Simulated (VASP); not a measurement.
# FeH2O2 (P-3m1) in VASP: single point with PBE+D3(BJ)

Aim: the single point of FeH2O2 with PBE+D3(BJ).

All numbers are computed with VASP 6.6.1; they aren't measurements. Logs are shortened: lines on timing, memory, paths and dates and some standing lists are left out, and cuts for length are marked.

## 1. The cell of the first run

The structure is trigonal, space group P-3m1 (No. 164). The conventional cell has a = 3.195 Å, b = 3.195 Å, c = 4.569 Å, α = 90.00°, β = 90.00°, γ = 120.00°. Fe (site symmetry -3m) has 6 O at 2.13 Å and 6 H at 2.75 Å within 2.8 Å. Within 1.3 Å of H (site symmetry 3m) lie 1 O at 0.97 Å. Within 1.3 Å of O (site symmetry 3m) lie 1 H at 0.97 Å.

## 2. Single point, PBE+D3(BJ), collinear spin, ferromagnetic start

Input file INCAR:

```
PREC = Accurate
ENCUT = 520
EDIFF = 1E-6
ISMEAR = 0
SIGMA = 0.01
LREAL = F
LASPH = T
NELM = 150
ALGO = Fast
ISIF = 2
LWAVE = F
LCHARG = F
ISPIN = 2
MAGMOM = 3.78 0 0 0 0
LORBIT = 11
LMAXMIX = 4
GGA = PE
IVDW = 12
NBANDS = 23
```

Input file KPOINTS:

```
Automatic mesh
0
Gamma
  12 12 8
```

Input file POSCAR:

```
FeH2O2
1.0
    3.1947250157      0.0000002843      0.0000000000
   -1.5973627541      2.7667128795      0.0000000000
    0.0000000000      0.0000000000      4.5688116891
Fe H O
1 2 2
Direct
    0.0000000000      0.0000000000      0.0000000000
    0.3333333333      0.6666666667      0.5522819776
    0.6666666667      0.3333333333      0.4477180224
    0.3333333333      0.6666666667      0.7652173688
    0.6666666667      0.3333333333      0.2347826312
```

Potentials or basis: VASP PAW PBE potentials, release 64 (Fe, H, O).

Command:

```bash
cat potpaw_PBE.64/Fe/POTCAR potpaw_PBE.64/H/POTCAR potpaw_PBE.64/O/POTCAR > POTCAR
mpirun -np 1 vasp_std > vasp.out
```

OUTCAR:

```text
PREC = Accurate
   ENCUT = 520
   EDIFF = 1E-6
   ISMEAR = 0
   LREAL = F
   LASPH = T
   NELM = 150
   ISIF = 2
   ISPIN = 2
   LORBIT = 11
   GGA = PE
   IVDW = 12
 IVDW          = 12

 ion  position               nearest neighbor table
   1  0.000  0.000  0.000-   4 2.13   5 2.13   4 2.13   5 2.13   5 2.13   4 2.13
   2  0.333  0.667  0.552-   4 0.97
   3  0.667  0.333  0.448-   5 0.97
   4  0.333  0.667  0.765-   2 0.97   1 2.13   1 2.13   1 2.13
   5  0.667  0.333  0.235-   3 0.97   1 2.13   1 2.13   1 2.13

  LATTYP: Found a hexagonal cell.
 ALAT       =     3.1947250157
 C/A-ratio  =     1.4301110946

  Lattice vectors:

 A1 = (   3.1947250157,   0.0000002843,   0.0000000000)
 A2 = (  -1.5973627541,   2.7667128795,   0.0000000000)
 A3 = (   0.0000000000,   0.0000000000,   4.5688116891)

Analysis of symmetry for initial positions (statically):
=====================================================================
 Subroutine PRICEL returns:
 Original cell was already a primitive cell.

 Routine SETGRP: Setting up the symmetry group for a
 hexagonal supercell.

 Subroutine GETGRP returns: Found 12 space group operations
 (whereof 12 operations were pure point group operations)
 out of a pool of 24 trial point group operations.

The static configuration has the point symmetry D_3d.

Analysis of symmetry for dynamics (positions and initial velocities):
=====================================================================
 Subroutine PRICEL returns:
 Original cell was already a primitive cell.

 Routine SETGRP: Setting up the symmetry group for a
 hexagonal supercell.

 Subroutine GETGRP returns: Found 12 space group operations
 (whereof 12 operations were pure point group operations)
 out of a pool of 24 trial point group operations.

The dynamic configuration has the point symmetry D_3d.

Analysis of structural, dynamic, and magnetic symmetry:
=====================================================================
 Subroutine PRICEL returns:
 Original cell was already a primitive cell.

 Routine SETGRP: Setting up the symmetry group for a
 hexagonal supercell.

 Subroutine GETGRP returns: Found 12 space group operations
 (whereof 12 operations were pure point group operations)
 out of a pool of 24 trial point group operations.

The overall configuration has the point symmetry D_3d.

 Subroutine INISYM returns: Found 12 space group operations
 (whereof 12 operations are pure point group operations),
 and found     1 'primitive' translations

----------------------------------------------------------------------------------------

                                     Primitive cell

  volume of cell :      40.3832

  direct lattice vectors                    reciprocal lattice vectors
     3.194725016  0.000000284  0.000000000     0.313015970  0.180719891  0.000000000
    -1.597362754  2.766712879  0.000000000    -0.000000032  0.361439727  0.000000000
     0.000000000  0.000000000  4.568811689     0.000000000  0.000000000  0.218875294

  length of vectors
     3.194725016  3.194725016  4.568811689     0.361439727  0.361439727  0.218875294

  position of ions in fractional coordinates (direct lattice)
     0.000000000  0.000000000  0.000000000
     0.333333333  0.666666667  0.552281978
     0.666666667  0.333333333  0.447718022
     0.333333333  0.666666667  0.765217369
     0.666666667  0.333333333  0.234782631

  ion indices of the primitive-cell ions
   primitive index   ion index
                 1           1
                 2           2
                 3           3
                 4           4
                 5           5

----------------------------------------------------------------------------------------

 KPOINTS: Automatic mesh

Automatic generation of k-mesh.
 Grid dimensions read from file:
 generate k-points for:   12   12    8

 Generating k-lattice:

  Cartesian coordinates                     Fractional coordinates (reciprocal lattice)
     0.026084664  0.015059991  0.000000000     0.083333333  0.000000000  0.000000000
    -0.000000003  0.030119977  0.000000000     0.000000000  0.083333333  0.000000000
     0.000000000  0.000000000  0.027359412     0.000000000  0.000000000  0.125000000

  Length of vectors
     0.030119977  0.030119977  0.027359412

  Shift w.r.t. Gamma in fractional coordinates (k-lattice)
     0.000000000  0.000000000  0.000000000

 Subroutine IBZKPT returns following result:
 ===========================================

 Found    131 irreducible k-points:

 Following reciprocal coordinates:
            Coordinates               Weight
  0.000000  0.000000  0.000000      1.000000
  0.083333 -0.000000  0.000000      6.000000
  0.166667  0.000000  0.000000      6.000000
  0.250000 -0.000000  0.000000      6.000000
  0.333333 -0.000000  0.000000      6.000000
  0.416667 -0.000000  0.000000      6.000000
[... 16 lines left out ...]
  0.166667  0.000000  0.125000      6.000000
  0.000000  0.166667  0.125000      6.000000
 [... further k-points ...]
   k-points           NKPTS =    131   k-points in BZ     NKDIM =    131   number of bands    NBANDS=     23
   number of dos      NEDOS =    301   number of ions     NIONS =      5
   total plane-waves  NPLWV =  20736
   dimension x,y,z NGX =    24 NGY =   24 NGZ =   36
   dimension x,y,z NGXF=    48 NGYF=   48 NGZF=   72
   ions per type =               1   2   2
   NGX,Y,Z   is equivalent  to a cutoff of  12.49, 12.49, 13.10 a.u.
   NGXF,Y,Z  is equivalent  to a cutoff of  24.98, 24.98, 26.20 a.u.
 SYSTEM =  unknown system
   PREC   = accura    normal or accurate (medium, high low for compatibility)
   ISTART =      0    job   : 0-new  1-cont  2-samecut
   ICHARG =      2    charge: 1-file 2-atom 10-const
   ISPIN  =      2    spin polarized calculation?
   LNONCOLLINEAR =      F non collinear calculations
   LSORBIT =      F    spin-orbit coupling
   LASPH  =      T    aspherical Exc in radial PAW
   ENCUT  =  520.0 eV  38.22 Ry    6.18 a.u.   5.94  5.94  8.49*2*pi/ulx,y,z
   NELM   =    150;   NELMIN=  2; NELMDL= -5     # of ELM steps
   EDIFF  = 0.1E-05   stopping-criterion for ELM
   LREAL  =      F    real-space projection
[... 7 lines left out ...]
   TEBEG  =    0.0;   TEEND  =   0.0 temperature during run
   PSTRESS=    0.0 pullay stress
   NELECT =      22.0000    total number of electrons
   NUPDOWN=      -1.0000    fix difference up-down
   EMIN   =  10.00;   EMAX   =-10.00  energy-range for DOS
   EFERMI =   0.00;   METHOD = LEGACY
   ISMEAR =     0;   SIGMA  =   0.01  broadening in eV -4-tet -1-fermi 0-gaus
   EFERMI_NEDOS =   21; number of points for ismear=-14 and -15
   IALGO  =     68    algorithm
   IMIX   =      4    mixing-type and parameters
     AMIX     =   0.40;   BMIX     =  1.00
     AMIX_MAG =   1.60;   BMIX_MAG =  1.00
  volume/ion in A,a.u.               =       8.08        54.50
  Fermi-wavevector in a.u.,A,eV,Ry     =   1.337053  2.526665 24.323298  1.787712
  Thomas-Fermi vector in A             =   2.465632
   LORBIT       =     11    0 simple, 1 ext, 2 COOP (PROOUT), +10 PAW based schemes
   GGA     = PE    functional components
   LHFCALC =     F    Hartree Fock is set to
   AEXX    =    0.0000 exact exchange contribution
   IVDW    =    12    specifies the selected vdW correction
   LEPSILON=     F    determine dielectric tensor
   LRPA    =     F    only Hartree local field effects (RPA)
 spin polarized calculation
 RMM-DIIS sequential band-by-band and
 Gauss-broadening in eV      SIGMA  =   0.01
  energy-cutoff  :      520.00
  volume of cell :       40.38
 maximum number of plane-waves:      1107
   NGX = 11   NGY = 11   NGZ = 17

 number of electron      21.9999995 magnetization       4.0000169

 Free energy of the ion-electron system (eV)
  ---------------------------------------------------
  ext. energy  EPLUGINS =         0.00000000
  ---------------------------------------------------
  free energy    TOTEN  =       -29.43037374 eV

  energy without entropy =      -29.43037374  energy(sigma->0) =      -29.43037374

 E-fermi :   4.1751     XC(G=0): -10.4595

 val. band max:        4.0699301110   @ k =   0.3333   0.3333   0.5000
 cond. band min:       4.2212414904   @ k =   0.1667   0.1667   0.5000
 fundamental gap:      0.1513113794
 Fermi energy:         4.1750578575

 spin component 1

 k-point     1 :       0.0000    0.0000    0.0000
  band No.  band energies     occupation
      1     -18.0149      1.00000
      2     -16.6289      1.00000
      3      -6.6848      1.00000
      4      -2.9606      1.00000
      5      -2.3086      1.00000
      6      -2.3086      1.00000
[... 613 lines left out ...]
     22      19.9865      0.00000
     23      22.5717      0.00000

 [... further k-points ...]

 spin component 2

 k-point     1 :       0.0000    0.0000    0.0000
  band No.  band energies     occupation
      1     -17.7891      1.00000
      2     -16.3973      1.00000
      3      -6.4220      1.00000
      4      -2.8025      1.00000
      5      -1.1453      1.00000
      6      -1.1453      1.00000
[... 613 lines left out ...]
     22      20.5287      0.00000
     23      22.7951      0.00000

 [... further k-points ...]

------------------------ aborting loop because EDIFF is reached ----------------------------------------

 Edisp (eV)   -0.69763

 E8    (eV) :    -0.2304

  FORCE on cell =-STRESS in cart. coord.  units (eV):
  Direction    XX          YY          ZZ          XY          YZ          ZX
  --------------------------------------------------------------------------------------
  -------------------------------------------------------------------------------------
  Total      -0.09537    -0.09537     0.15797     0.00000     0.00000    -0.00000
  in kB      -3.78392    -3.78392     6.26738     0.00000     0.00000    -0.00000
  external pressure =       -0.43 kB  Pullay stress =        0.00 kB

 VOLUME and BASIS-vectors are now :
 -----------------------------------------------------------------------------
  energy-cutoff  :      520.00
  volume of cell :       40.38
      direct lattice vectors                 reciprocal lattice vectors
     3.194725016  0.000000284  0.000000000     0.313015970  0.180719891  0.000000000
    -1.597362754  2.766712879  0.000000000    -0.000000032  0.361439727  0.000000000
     0.000000000  0.000000000  4.568811689     0.000000000  0.000000000  0.218875294

 POSITION                                       TOTAL-FORCE (eV/Angst)
 -----------------------------------------------------------------------------------
      0.00000      0.00000      0.00000        -0.000000     -0.000000     -0.000000
     -0.00000      1.84448      2.52327         0.000000      0.000000     -0.110786
      1.59736      0.92224      2.04554         0.000000     -0.000000      0.110786
     -0.00000      1.84448      3.49613        -0.000000     -0.000000      0.087081
      1.59736      0.92224      1.07268         0.000000      0.000000     -0.087081
 -----------------------------------------------------------------------------------
    total drift:                                0.000000      0.000000     -0.000000

  FREE ENERGIE OF THE ION-ELECTRON SYSTEM (eV)
  ---------------------------------------------------
  free  energy   TOTEN  =       -30.1280054979 eV

  energy  without entropy=      -30.1280054979  energy(sigma->0) =      -30.12800550

 total charge

# of ion       s       p       d       tot
------------------------------------------
    1        0.279   0.351   6.066   6.696
    2        0.619   0.128   0.000   0.746
    3        0.619   0.128   0.000   0.746
    4        1.553   3.564   0.000   5.117
    5        1.553   3.564   0.000   5.117
--------------------------------------------------
tot          4.622   7.734   6.066  18.421

 magnetization (x)

# of ion       s       p       d       tot
------------------------------------------
    1        0.015   0.016   3.584   3.615
    2        0.001   0.003   0.000   0.004
    3        0.001   0.003   0.000   0.004
    4        0.017   0.116   0.000   0.133
    5        0.017   0.116   0.000   0.133
--------------------------------------------------
tot          0.050   0.255   3.584   3.889
```

Run time: 2.1 min. Hardware: 1 thread of Intel Xeon Platinum 8488C (Sapphire Rapids), shared host; peak memory 0.32 GiB.

What came out:

```
Free energy                                           : -30.1280 eV
Pressure                                              : 0.0 GPa
Largest force                                         : 0.111 eV/Å
Band gap on the k mesh                                : 0.15 eV (least direct gap 0.28 eV)
Net moment                                            : 4.00 μB per cell
Site moments                                          : Fe +3.62; H +0.00; O +0.13 μB
Valence electrons inside the program's atomic spheres : Fe 6.70; H 0.75; O 5.12
Dispersion energy per atom                            : -0.140 eV
```

Forces on the atoms (eV/Å):
```
Fe   0.000  0.000  0.000
H    0.000  0.000 -0.111
H    0.000  0.000  0.111
O    0.000  0.000  0.087
O    0.000  0.000 -0.087
```

Levels at points of the mesh, in eV from the valence-band top:
Spin up:
```
           k point  band 10  band 11  band 12  band 13  band 14  band 15  band 16  band 17
(0.00, 0.00, 0.00)    -3.51    -2.49    -1.29    -1.29     0.53     4.44     8.82    12.92
(0.50, 0.00, 0.00)    -3.38    -2.58    -2.01    -1.05     4.73     6.58     6.94     9.17
(0.00, 0.00, 0.50)    -3.53    -2.56    -1.10    -1.10     2.75     4.13     8.79     9.12
(0.50, 0.00, 0.50)    -3.39    -2.51    -1.93    -1.30     5.18     5.34     7.85     8.39
```
Spin down:
| k point | band 6 | band 7 | band 8 | band 9 | band 10 | band 11 | band 12 | band 13 |
| --- | --- | --- | --- | --- | --- | --- | --- | --- |
| (0.00, 0.00, 0.00) | -5.22 | -3.61 | -3.61 | -0.19 | 0.23 | 0.23 | 0.98 | 1.83 |
| (0.50, 0.00, 0.00) | -5.55 | -4.88 | -4.60 | -0.59 | 0.37 | 0.50 | 1.70 | 2.18 |
| (0.00, 0.00, 0.50) | -5.06 | -3.84 | -3.84 | -0.28 | 0.19 | 0.19 | 1.99 | 1.99 |
| (0.50, 0.00, 0.50) | -5.33 | -5.01 | -4.44 | -0.39 | 0.40 | 0.48 | 1.65 | 2.06 |

Caveat: a cell with one magnetic atom can't hold antiferromagnetic order, which such compounds often take.
